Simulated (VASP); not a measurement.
# GaN (P6_3mc) in VASP: single point with PBE

Aim: the single point of GaN with PBE.

Everything below comes from runs of VASP 6.6.1. Logs are shortened: lines on timing, memory, paths and dates and some standing lists are left out, and cuts for length are marked.

### Step 1. The cell of the first run

It takes space group P6_3mc (No. 186, hexagonal). The conventional cell has a = 3.212 Å, b = 3.212 Å, c = 10.357 Å, α = 90.00°, β = 90.00°, γ = 120.00°. Within 2.6 Å of Ga (site symmetry 3m) lie 4 N at 1.95 to 2.00 Å. Ga (site symmetry 3m) has 3 N at 1.94 Å within 2.6 Å. Within 2.6 Å of N (site symmetry 3m) lie 3 Ga at 1.95 Å. Within 2.6 Å of N (site symmetry 3m) lie 4 Ga at 1.94 to 2.00 Å.

### Step 2. Single point, PBE

POSCAR reads:

```
GaN
1.0
    3.2115377900      0.0000000000      0.0000000000
   -1.6057688900      2.7812733100      0.0000000000
    0.0000000000      0.0000000000     10.3568400000
Ga N
4 4
Direct
    0.0000000000      0.0000000000      0.2858680000
    0.3333333300      0.6666666700      0.5373490000
    0.6666666700      0.3333333300      0.0373490000
    0.0000000000      0.0000000000      0.7858680000
    0.3333333300      0.6666666700      0.8437450000
    0.0000000000      0.0000000000      0.5930380000
    0.6666666700      0.3333333300      0.3437450000
    0.0000000000      0.0000000000      0.0930380000
```

INCAR.step1 reads:

```
SYSTEM = GaN
ALGO = Normal
EDIFF = 1E-6
ENCUT = 520
GGA = PE
GGA_COMPAT = .FALSE.
ISIF = 2
ISMEAR = 0
ISYM = 0
LASPH = .TRUE.
LCHARG = .TRUE.
LORBIT = 11
LREAL = .FALSE.
LWAVE = .FALSE.
NBANDS = 46
NEDOS = 2001
NELM = 120
PREC = Accurate
SIGMA = 0.01
```

KPOINTS.step1 reads:

```
Automatic mesh
0
Gamma
  4 4 1
  0.5 0.5 0
```

INCAR.step2 reads:

```
SYSTEM = GaN
ALGO = Normal
EDIFF = 1E-6
ENCUT = 520
GGA = PE
GGA_COMPAT = .FALSE.
ICHARG = 11
ISIF = 2
ISMEAR = 0
ISYM = 0
LASPH = .TRUE.
LCHARG = .FALSE.
LORBIT = 11
LREAL = .FALSE.
LWAVE = .FALSE.
NEDOS = 1001
NELM = 120
PREC = Accurate
SIGMA = 0.01
```

KPOINTS.step2 reads:

```
k-points
0
G
  6 6 1
  0 0 0
```

Potentials or basis: VASP PAW PBE potentials, release 64 (Ga_d, N).

Launch:

```sh
cat potpaw_PBE.64/Ga_d/POTCAR potpaw_PBE.64/N/POTCAR > POTCAR
cp INCAR.step1 INCAR
cp KPOINTS.step1 KPOINTS
mpirun -np 1 vasp_std > vasp.out
cp INCAR.step2 INCAR
cp KPOINTS.step2 KPOINTS
mpirun -np 1 vasp_std > vasp.out
```

OUTCAR:

```text
SYSTEM = GaN
   EDIFF = 1E-6
   ENCUT = 520
   GGA = PE
   ICHARG = 11
   ISIF = 2
   ISMEAR = 0
   ISYM = 0
   LASPH = .TRUE.
   LORBIT = 11
   LREAL = .FALSE.
   NELM = 120
   PREC = Accurate

 ion  position               nearest neighbor table
   1  0.000  0.000  0.286-   7 1.95   7 1.95   7 1.95   8 2.00
   2  0.333  0.667  0.537-   6 1.94   6 1.94   6 1.94
   3  0.667  0.333  0.037-   8 1.94   8 1.94   8 1.94
   4  0.000  0.000  0.786-   5 1.95   5 1.95   5 1.95   6 2.00
   5  0.333  0.667  0.844-   4 1.95   4 1.95   4 1.95
   6  0.000  0.000  0.593-   2 1.94   2 1.94   2 1.94   4 2.00
   7  0.667  0.333  0.344-   1 1.95   1 1.95   1 1.95
   8  0.000  0.000  0.093-   3 1.94   3 1.94   3 1.94   1 2.00

IMPORTANT INFORMATION: All symmetrisations will be switched off!
NOSYMM: (Re-)initialisation of all symmetry stuff for point group C_1.

----------------------------------------------------------------------------------------

                                     Primitive cell

  volume of cell :      92.5090

  direct lattice vectors                    reciprocal lattice vectors
     3.211537790  0.000000000  0.000000000     0.311377311  0.179773774  0.000000000
    -1.605768890  2.781273310  0.000000000     0.000000000  0.359547548  0.000000000
     0.000000000  0.000000000 10.356840000     0.000000000  0.000000000  0.096554548

  length of vectors
     3.211537790  3.211537786 10.356840000     0.359547548  0.359547548  0.096554548

  position of ions in fractional coordinates (direct lattice)
     0.000000000  0.000000000  0.285868000
     0.333333330  0.666666670  0.537349000
     0.666666670  0.333333330  0.037349000
     0.000000000  0.000000000  0.785868000
     0.333333330  0.666666670  0.843745000
     0.000000000  0.000000000  0.593038000
     0.666666670  0.333333330  0.343745000
     0.000000000  0.000000000  0.093038000

  ion indices of the primitive-cell ions
   primitive index   ion index
                 1           1
                 2           2
                 3           3
                 4           4
                 5           5
                 6           6
                 7           7
                 8           8

----------------------------------------------------------------------------------------

 KPOINTS: k-points

Automatic generation of k-mesh.
 Grid dimensions read from file:
 generate k-points for:    6    6    1

 Generating k-lattice:

  Cartesian coordinates                     Fractional coordinates (reciprocal lattice)
     0.051896218  0.029962296  0.000000000     0.166666667  0.000000000  0.000000000
     0.000000000  0.059924591  0.000000000     0.000000000  0.166666667  0.000000000
     0.000000000  0.000000000  0.096554548     0.000000000  0.000000000  1.000000000

  Length of vectors
     0.059924591  0.059924591  0.096554548

  Shift w.r.t. Gamma in fractional coordinates (k-lattice)
     0.000000000  0.000000000  0.000000000

 Subroutine IBZKPT returns following result:
 ===========================================

 Found     20 irreducible k-points:

 Following reciprocal coordinates:
            Coordinates               Weight
  0.000000  0.000000  0.000000      1.000000
  0.166667  0.000000  0.000000      2.000000
  0.000000  0.166667  0.000000      2.000000
 -0.166667  0.166667  0.000000      2.000000
  0.333333  0.000000  0.000000      2.000000
  0.000000  0.333333  0.000000      2.000000
[... 12 lines left out ...]
  0.500000 -0.166667  0.000000      2.000000
  0.333333  0.333333  0.000000      2.000000
   k-points           NKPTS =     20   k-points in BZ     NKDIM =     20   number of bands    NBANDS=     43
   number of dos      NEDOS =   1001   number of ions     NIONS =      8
   total plane-waves  NPLWV =  46080
   dimension x,y,z NGX =    24 NGY =   24 NGZ =   80
   dimension x,y,z NGXF=    48 NGYF=   48 NGZF=  160
   ions per type =               4   4
   NGX,Y,Z   is equivalent  to a cutoff of  12.42, 12.42, 12.84 a.u.
   NGXF,Y,Z  is equivalent  to a cutoff of  24.85, 24.85, 25.68 a.u.
 SYSTEM =  GaN
   PREC   = accura    normal or accurate (medium, high low for compatibility)
   ISTART =      0    job   : 0-new  1-cont  2-samecut
   ICHARG =     11    charge: 1-file 2-atom 10-const
   ISPIN  =      1    spin polarized calculation?
   LNONCOLLINEAR =      F non collinear calculations
   LSORBIT =      F    spin-orbit coupling
   LASPH  =      T    aspherical Exc in radial PAW
   ENCUT  =  520.0 eV  38.22 Ry    6.18 a.u.   5.97  5.97 19.26*2*pi/ulx,y,z
   NELM   =    120;   NELMIN=  2; NELMDL=  0     # of ELM steps
   EDIFF  = 0.1E-05   stopping-criterion for ELM
   LREAL  =      F    real-space projection
   EDIFFG = 0.1E-04   stopping-criterion for IOM
   NSW    =      0    number of steps for IOM
   IBRION =     -1    ionic relax: 0-MD 1-quasi-New 2-CG
   NFREE  =      0    steps in history (QN), initial steepest desc. (CG)
   ISIF   =      2    stress and relaxation
   ISYM   =      0    0-nonsym 1-usesym 2-fastsym
   POTIM  = 0.5000    time-step for ionic-motion
   TEBEG  =    0.0;   TEEND  =   0.0 temperature during run
   PSTRESS=    0.0 pullay stress
   NELECT =      72.0000    total number of electrons
   NUPDOWN=      -1.0000    fix difference up-down
   EMIN   =  10.00;   EMAX   =-10.00  energy-range for DOS
   EFERMI =   0.00;   METHOD = LEGACY
   ISMEAR =     0;   SIGMA  =   0.01  broadening in eV -4-tet -1-fermi 0-gaus
   EFERMI_NEDOS =   21; number of points for ismear=-14 and -15
   IALGO  =     38    algorithm
   IMIX   =      4    mixing-type and parameters
     AMIX     =   0.40;   BMIX     =  1.00
     AMIX_MAG =   1.60;   BMIX_MAG =  1.00
  volume/ion in A,a.u.               =      11.56        78.04
  Fermi-wavevector in a.u.,A,eV,Ry     =   1.505882  2.845705 30.853677  2.267681
  Thomas-Fermi vector in A             =   2.616673
   LORBIT       =     11    0 simple, 1 ext, 2 COOP (PROOUT), +10 PAW based schemes
   GGA     = PE    functional components
   LHFCALC =     F    Hartree Fock is set to
   AEXX    =    0.0000 exact exchange contribution
   IVDW    =     0    specifies the selected vdW correction
   LEPSILON=     F    determine dielectric tensor
   LRPA    =     F    only Hartree local field effects (RPA)
 non-spin polarized calculation
 Gauss-broadening in eV      SIGMA  =   0.01
  energy-cutoff  :      520.00
  volume of cell :       92.51
 maximum number of plane-waves:      2532

 number of electron      71.9999950 magnetization

 Free energy of the ion-electron system (eV)
  ---------------------------------------------------
  ext. energy  EPLUGINS =         0.00000000
  ---------------------------------------------------
  free energy    TOTEN  =       -46.27164856 eV

  energy without entropy =      -46.27164856  energy(sigma->0) =      -46.27164856

 E-fermi :   5.7361     XC(G=0): -11.7109

 val. band max:        5.6748242778   @ k =   0.0000   0.0000   0.0000
 cond. band min:       6.4903499983   @ k =   0.0000   0.0000   0.0000
 fundamental gap:      0.8155257205
 Fermi energy:         5.7361143399

 k-point     1 :       0.0000    0.0000    0.0000
  band No.  band energies     occupation
      1     -10.7086      2.00000
      2     -10.4147      2.00000
      3      -9.6332      2.00000
      4      -9.5295      2.00000
      5      -8.6942      2.00000
      6      -8.6942      2.00000
[... 35 lines left out ...]
     42      13.3884      0.00000
     43      14.1798      0.00000

 k-point     2 :       0.1667    0.0000    0.0000
  band No.  band energies     occupation
      1     -10.4824      2.00000
      2     -10.2702      2.00000
      3      -9.4830      2.00000
      4      -9.4515      2.00000
      5      -8.7125      2.00000
      6      -8.7096      2.00000
[... 35 lines left out ...]
     42      12.2549      0.00000
     43      13.2878      0.00000

 k-point     3 :       0.0000    0.1667    0.0000
  band No.  band energies     occupation
      1     -10.4824      2.00000
      2     -10.2702      2.00000
      3      -9.4830      2.00000
      4      -9.4515      2.00000
      5      -8.7125      2.00000
      6      -8.7096      2.00000
[... 35 lines left out ...]
     42      12.2549      0.00000
     43      13.2711      0.00000

 k-point     4 :      -0.1667    0.1667    0.0000
  band No.  band energies     occupation
      1     -10.4824      2.00000
      2     -10.2702      2.00000
      3      -9.4830      2.00000
      4      -9.4515      2.00000
      5      -8.7125      2.00000
      6      -8.7096      2.00000
[... 679 lines left out ...]
     42      12.6360      0.00000
     43      13.1047      0.00000

 k-point    19 :       0.5000   -0.1667    0.0000
  band No.  band energies     occupation
      1     -10.0374      2.00000
      2      -9.9995      2.00000
      3      -9.2215      2.00000
      4      -9.2100      2.00000
      5      -8.6683      2.00000
      6      -8.6606      2.00000
[... 35 lines left out ...]
     42      12.6435      0.00000
     43      12.9508      0.00000

 k-point    20 :       0.3333    0.3333    0.0000
  band No.  band energies     occupation
      1     -10.0011      2.00000
      2      -9.9665      2.00000
      3      -9.1934      2.00000
      4      -9.1934      2.00000
      5      -8.6434      2.00000
      6      -8.6434      2.00000
[... 35 lines left out ...]
     42      13.0422      0.00000
     43      13.3702      0.00000

------------------------ aborting loop because EDIFF is reached ----------------------------------------

  FORCE on cell =-STRESS in cart. coord.  units (eV):
  Direction    XX          YY          ZZ          XY          YZ          ZX
  --------------------------------------------------------------------------------------
  -------------------------------------------------------------------------------------
  Total       -2.0951486     -2.0943901      2.8337021      0.0006690     -0.0000014     -0.0000038
  in kB      -36.2861960    -36.2730600     49.0773161      0.0115860     -0.0000250     -0.0000656
  external PRESSURE =      -7.8273133 kB  Pullay stress =       0.0000000 kB

 VOLUME and BASIS-vectors are now :
 -----------------------------------------------------------------------------
  energy-cutoff  :      520.00
  volume of cell :       92.51
      direct lattice vectors                 reciprocal lattice vectors
     3.211537790  0.000000000  0.000000000     0.311377311  0.179773774  0.000000000
    -1.605768890  2.781273310  0.000000000     0.000000000  0.359547548  0.000000000
     0.000000000  0.000000000 10.356840000     0.000000000  0.000000000  0.096554548

 POSITION                                       TOTAL-FORCE (eV/Angst)
 -----------------------------------------------------------------------------------
      0.00000      0.00000      2.96069         0.000002      0.000009     -0.015599
     -0.00000      1.85418      5.56524         0.000088     -0.000061     -0.101198
      1.60577      0.92709      0.38682        -0.000082      0.000028     -0.101194
      0.00000      0.00000      8.13911         0.000014      0.000022     -0.015557
     -0.00000      1.85418      8.73853        -0.000069      0.000034      0.308573
      0.00000      0.00000      6.14200         0.000047     -0.000028     -0.191801
      1.60577      0.92709      3.56011         0.000064     -0.000035      0.308596
      0.00000      0.00000      0.96358        -0.000065      0.000031     -0.191820
 -----------------------------------------------------------------------------------
    total drift:                                0.000013      0.000020      0.002725

  FREE ENERGIE OF THE ION-ELECTRON SYSTEM (eV)
  ---------------------------------------------------
  free  energy   TOTEN  =       -46.2716485632 eV

  energy  without entropy=      -46.2716485632  energy(sigma->0) =      -46.27164856

 total charge

# of ion       s       p       d       tot
------------------------------------------
    1        0.784   0.875  10.180  11.839
    2        0.784   0.744  10.134  11.662
    3        0.784   0.744  10.134  11.662
    4        0.784   0.875  10.180  11.839
    5        1.235   2.455   0.000   3.690
    6        1.231   2.509   0.000   3.740
    7        1.235   2.455   0.000   3.690
    8        1.231   2.509   0.000   3.740
--------------------------------------------------
tot          8.070  13.166  40.627  61.863
```

It took 2.6 min on 1 thread of Intel Xeon 8481C, shared host; peak memory 0.23 GiB.

What came out:

```yaml
Valence_electrons_inside_the_program's_atomic_spheres: Ga 11.84, 11.66 (each value once); N 3.69, 3.74 (each value once)
```

Caveat: the k points lie up to 0.61 Å⁻¹ apart.
